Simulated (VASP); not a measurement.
# MgO (P6_3/mmc) in VASP: single point with r2SCAN

Aim: the single point of MgO with r2SCAN.

All numbers are computed with VASP 6.6.1; they aren't measurements. Logs are shortened: lines on timing, memory, paths and dates and some standing lists are left out, and cuts for length are marked.

**1. The cell of the first run**

Symmetry: P6_3/mmc, No. 194, hexagonal system. Conventional cell: a = 3.498 Å, b = 3.498 Å, c = 4.192 Å, α = 90.00°, β = 90.00°, γ = 120.00°. Mg (site symmetry -6m2) has 5 O at 2.02 to 2.10 Å within 2.7 Å. O (site symmetry -6m2) has 5 Mg at 2.02 to 2.10 Å within 2.7 Å.

**2. Single point, r2SCAN**

The input, POSCAR:

```
MgO
1.0
    3.4979607363      0.0000000000      0.0000000000
   -1.7489803681      3.0293229441      0.0000000000
    0.0000000000      0.0000000000      4.1919216369
Mg O
2 2
Direct
    0.6666666667      0.3333333333      0.7500000000
    0.3333333333      0.6666666667      0.2500000000
    0.6666666667      0.3333333333      0.2500000000
    0.3333333333      0.6666666667      0.7500000000
```

The input, INCAR.step1:

```
  PREC = Accurate
  ENCUT = 750
  ISMEAR = 0
  SIGMA = 0.01
  LREAL = False
  LASPH = True
  NELM = 120
  NBANDS = 24
  GGA = PE
  ALGO = Normal
  EDIFF = 1E-5
  LWAVE = True
  LCHARG = False
  GGA_COMPAT = False
```

The input, INCAR.step2:

```
  PREC = Accurate
  ENCUT = 750
  EDIFF = 1E-6
  ISMEAR = 0
  SIGMA = 0.01
  LREAL = False
  LASPH = True
  NELM = 120
  ALGO = Normal
  ISIF = 2
  LWAVE = False
  LCHARG = False
  METAGGA = R2SCAN
  LMIXTAU = True
  NBANDS = 24
  ISTART = 1
  GGA_COMPAT = False
```

The input, KPOINTS:

```
Automatic mesh
0
Gamma
  6 6 6
```

Potentials or basis: VASP PAW PBE potentials, release 64 (Mg_sv, O).

On the command line:

```
$ cat potpaw_PBE.64/Mg_sv/POTCAR potpaw_PBE.64/O/POTCAR > POTCAR
$ cp INCAR.step1 INCAR
$ mpirun -np 1 vasp_std > vasp.out
$ cp INCAR.step2 INCAR
$ mpirun -np 1 vasp_std > vasp.out
```

OUTCAR:

```text
PREC = Accurate
   ENCUT = 750
   EDIFF = 1E-6
   ISMEAR = 0
   LREAL = False
   LASPH = True
   NELM = 120
   ISIF = 2
   METAGGA = R2SCAN
   ISTART = 1

 ion  position               nearest neighbor table
   1  0.667  0.333  0.750-   4 2.02   4 2.02   4 2.02   3 2.10   3 2.10
   2  0.333  0.667  0.250-   3 2.02   3 2.02   3 2.02   4 2.10   4 2.10
   3  0.667  0.333  0.250-   2 2.02   2 2.02   2 2.02   1 2.10   1 2.10
   4  0.333  0.667  0.750-   1 2.02   1 2.02   1 2.02   2 2.10   2 2.10

  LATTYP: Found a hexagonal cell.
 ALAT       =     3.4979607363
 C/A-ratio  =     1.1983901344

  Lattice vectors:

 A1 = (   3.4979607363,   0.0000000000,   0.0000000000)
 A2 = (  -1.7489803681,   3.0293229441,   0.0000000000)
 A3 = (   0.0000000000,   0.0000000000,   4.1919216369)

Analysis of symmetry for initial positions (statically):
=====================================================================
 Subroutine PRICEL returns:
 Original cell was already a primitive cell.

 Routine SETGRP: Setting up the symmetry group for a
 hexagonal supercell.

 Subroutine GETGRP returns: Found 24 space group operations
 (whereof 12 operations were pure point group operations)
 out of a pool of 24 trial point group operations.

The static configuration has the point symmetry D_3d.
 The point group associated with its full space group is D_6h.

Analysis of symmetry for dynamics (positions and initial velocities):
=====================================================================
 Subroutine PRICEL returns:
 Original cell was already a primitive cell.

 Routine SETGRP: Setting up the symmetry group for a
 hexagonal supercell.

 Subroutine GETGRP returns: Found 24 space group operations
 (whereof 12 operations were pure point group operations)
 out of a pool of 24 trial point group operations.

The dynamic configuration has the point symmetry D_3d.
 The point group associated with its full space group is D_6h.

 Subroutine INISYM returns: Found 24 space group operations
 (whereof 12 operations are pure point group operations),
 and found     1 'primitive' translations

----------------------------------------------------------------------------------------

                                     Primitive cell

[... 84 lines left out ...]
 SYSTEM =  unknown system
   PREC   = accura    normal or accurate (medium, high low for compatibility)
   ISTART =      1    job   : 0-new  1-cont  2-samecut
   ICHARG =      0    charge: 1-file 2-atom 10-const
   ISPIN  =      1    spin polarized calculation?
   LNONCOLLINEAR =      F non collinear calculations
   LSORBIT =      F    spin-orbit coupling
   LASPH  =      T    aspherical Exc in radial PAW
   ENCUT  =  750.0 eV  55.12 Ry    7.42 a.u.   7.81  7.81  9.36*2*pi/ulx,y,z
   NELM   =    120;   NELMIN=  2; NELMDL=  0     # of ELM steps
   EDIFF  = 0.1E-05   stopping-criterion for ELM
   LREAL  =      F    real-space projection
   EDIFFG = 0.1E-04   stopping-criterion for IOM
   NSW    =      0    number of steps for IOM
   IBRION =     -1    ionic relax: 0-MD 1-quasi-New 2-CG
   NFREE  =      0    steps in history (QN), initial steepest desc. (CG)
   ISIF   =      2    stress and relaxation
   ISYM   =      2    0-nonsym 1-usesym 2-fastsym
   POTIM  = 0.5000    time-step for ionic-motion
   TEBEG  =    0.0;   TEEND  =   0.0 temperature during run
   PSTRESS=    0.0 pullay stress
   NELECT =      32.0000    total number of electrons
   NUPDOWN=      -1.0000    fix difference up-down
   EMIN   =  10.00;   EMAX   =-10.00  energy-range for DOS
   EFERMI =   0.00;   METHOD = LEGACY
   ISMEAR =     0;   SIGMA  =   0.01  broadening in eV -4-tet -1-fermi 0-gaus
   EFERMI_NEDOS =   21; number of points for ismear=-14 and -15
   IALGO  =     38    algorithm
   IMIX   =      4    mixing-type and parameters
     AMIX     =   0.40;   BMIX     =  1.00
     AMIX_MAG =   1.60;   BMIX_MAG =  1.00
  volume/ion in A,a.u.               =      11.10        74.94
  Fermi-wavevector in a.u.,A,eV,Ry     =   1.467575  2.773314 29.303902  2.153776
  Thomas-Fermi vector in A             =   2.583176
   LORBIT       =      0    0 simple, 1 ext, 2 COOP (PROOUT), +10 PAW based schemes
   METAGGA = R2SCAN    functional components
   LHFCALC =     F    Hartree Fock is set to
   AEXX    =    0.0000 exact exchange contribution
   IVDW    =     0    specifies the selected vdW correction
   LEPSILON=     F    determine dielectric tensor
   LRPA    =     F    only Hartree local field effects (RPA)
 non-spin polarized calculation
 Gauss-broadening in eV      SIGMA  =   0.01
  energy-cutoff  :      750.00
  volume of cell :       44.42
 maximum number of plane-waves:      2088
 NGX is ok and might be reduce to    32

 number of electron      31.9999991 magnetization

 Free energy of the ion-electron system (eV)
  ---------------------------------------------------
  ext. energy  EPLUGINS =         0.00000000
  ---------------------------------------------------
  free energy    TOTEN  =       -32.07355241 eV

  energy without entropy =      -32.07355241  energy(sigma->0) =      -32.07355241

 E-fermi :   1.5132     XC(G=0): -10.8894

 val. band max:        1.3031744029   @ k =   0.0000   0.0000   0.0000
 cond. band min:       5.3564135056   @ k =   0.0000   0.0000   0.0000
 fundamental gap:      4.0532391027
 Fermi energy:         1.5132356880

 k-point     1 :       0.0000    0.0000    0.0000
  band No.  band energies     occupation
      1     -73.6360      2.00000
      2     -73.6248      2.00000
      3     -38.7881      2.00000
      4     -38.7711      2.00000
      5     -38.7711      2.00000
      6     -38.7455      2.00000
[... 637 lines left out ...]
     23      17.2786      0.00000
     24      17.2786      0.00000

 [... further k-points ...]
[... 5 lines left out ...]
  --------------------------------------------------------------------------------------
  -------------------------------------------------------------------------------------
  Total       -0.3647477     -0.3647477     -0.3099071     -0.0000000      0.0000000     -0.0000000
  in kB      -13.1561691    -13.1561698    -11.1781105     -0.0000000      0.0000000     -0.0000000
  external PRESSURE =     -12.4968165 kB  Pullay stress =       0.0000000 kB

 VOLUME and BASIS-vectors are now :
 -----------------------------------------------------------------------------
  energy-cutoff  :      750.00
  volume of cell :       44.42
      direct lattice vectors                 reciprocal lattice vectors
     3.497960736  0.000000000  0.000000000     0.285880853  0.165053383  0.000000000
    -1.748980368  3.029322944  0.000000000     0.000000000  0.330106766  0.000000000
     0.000000000  0.000000000  4.191921637     0.000000000  0.000000000  0.238554078

 POSITION                                       TOTAL-FORCE (eV/Angst)
 -----------------------------------------------------------------------------------
      1.74898      1.00977      3.14394        -0.000000      0.000000      0.000000
     -0.00000      2.01955      1.04798         0.000000     -0.000000      0.000000
      1.74898      1.00977      1.04798        -0.000000      0.000000      0.000000
     -0.00000      2.01955      3.14394         0.000000      0.000000      0.000000
 -----------------------------------------------------------------------------------
    total drift:                                0.000000     -0.000000      0.000000

  FREE ENERGIE OF THE ION-ELECTRON SYSTEM (eV)
  ---------------------------------------------------
  free  energy   TOTEN  =       -32.0735524062 eV

  energy  without entropy=      -32.0735524062  energy(sigma->0) =      -32.07355241
```

OUTCAR.step1:

```text
PREC = Accurate
   ENCUT = 750
   ISMEAR = 0
   LREAL = False
   LASPH = True
[... 879 lines left out ...]
      1.74898      1.00977      3.14394        -0.000000      0.000000      0.000000
     -0.00000      2.01955      1.04798        -0.000000      0.000000      0.000000
      1.74898      1.00977      1.04798        -0.000000      0.000000      0.000000
     -0.00000      2.01955      3.14394         0.000000     -0.000000      0.000000
 -----------------------------------------------------------------------------------
    total drift:                                0.000000     -0.000000      0.000000

  FREE ENERGIE OF THE ION-ELECTRON SYSTEM (eV)
  ---------------------------------------------------
  free  energy   TOTEN  =       -23.6167400638 eV

  energy  without entropy=      -23.6167400638  energy(sigma->0) =      -23.61674006
```

OSZICAR.step1:

```text
N       E                     dE             d eps       ncg     rms          rms(c)
DAV:   1     0.398379123043E+03    0.39838E+03   -0.25224E+04  1352   0.198E+03
DAV:   2     0.788647692705E+01   -0.39049E+03   -0.37580E+03  1584   0.553E+02
DAV:   3    -0.246724708528E+02   -0.32559E+02   -0.31977E+02  2208   0.125E+02
DAV:   4    -0.275530371670E+02   -0.28806E+01   -0.28735E+01  1552   0.340E+01
DAV:   5    -0.276760628749E+02   -0.12303E+00   -0.12302E+00  1640   0.483E+00    0.129E+01
DAV:   6    -0.236738032291E+02    0.40023E+01   -0.10247E+01  1464   0.204E+01    0.430E+00
DAV:   7    -0.236392932969E+02    0.34510E-01   -0.40399E-01  1640   0.463E+00    0.253E+00
DAV:   8    -0.236182906799E+02    0.21003E-01   -0.11026E-01  1512   0.298E+00    0.468E-01
DAV:   9    -0.236156870077E+02    0.26037E-02   -0.13993E-02  1928   0.811E-01    0.157E-01
DAV:  10    -0.236167282109E+02   -0.10412E-02   -0.14779E-03  1400   0.249E-01    0.460E-02
DAV:  11    -0.236167403565E+02   -0.12146E-04   -0.59336E-05  1400   0.645E-02    0.165E-02
DAV:  12    -0.236167400638E+02    0.29271E-06   -0.91573E-06  1008   0.342E-02
   1 F= -.23616740E+02 E0= -.23616740E+02  d E =-.192710E-34
```

Wall time 64 s (1 thread of Intel Xeon 6975P-C (Granite Rapids), shared host); peak memory 0.22 GiB.

Results:

```yaml
Free_energy: -32.0736 eV
Pressure: -1.2 GPa
Band_gap_on_the_k_mesh: 4.05 eV
```

Caveat: the PAW data sets were made with another functional, which shifts forces and pressure a little.
